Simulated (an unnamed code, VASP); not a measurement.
## CaS in VASP and in the unnamed code

```xyz
2
Lattice="0.0000 2.8559 2.8559 2.8559 0.0000 2.8559 2.8559 2.8559 0.0000" Properties=species:S:1:pos:R:3 pbc="T T T"
Ca    2.8559    2.8559    2.8559
S     0.0000    0.0000    0.0000
```

Change from the starting cell: the structure that the rattled cell fell into.

Alike in both runs: functional PBE; k mesh 8 × 8 × 8; occupations gaussian, width 0.02 eV; no spin polarisation.

The unnamed code relaxed the structure, and its values are those at the end. VASP's run is a single point on that final structure, the one shown.

```csv
,VASP,unnamed code
version,VASP 6.6.1,unnamed code
potentials or method,"VASP PAW PBE potentials, release 64 (Ca_sv, S), cutoff 500 eV","scalar-relativistic, plane waves, PAW"
valence electrons in the cell,16,16
```

```tsv
	VASP	unnamed code	unnamed code less VASP
gap on the k mesh at the Fermi level (eV)	2.38	2.38	+0.005
least direct gap on the mesh (eV)	3.18	3.18	+0.005
pressure (GPa)	0.1	0.0	-0.14
```

The functional is the same, so the differences come from potentials, cutoffs and numerics.

How long it took:

- unnamed code: 4.6 s of wall time on 1 thread of an Arm Neoverse V1, started by `dft run input.yaml --threads 1 --pin off --max-ram 2048MiB --backend cpu --events-out ev --progress --plain --runs-dir out`.

Each run was timed once on a shared host, so it is rough. The unnamed code's time covers its whole relaxation, of 4 steps. The unnamed code was a development build. These times show the scale of the cost.
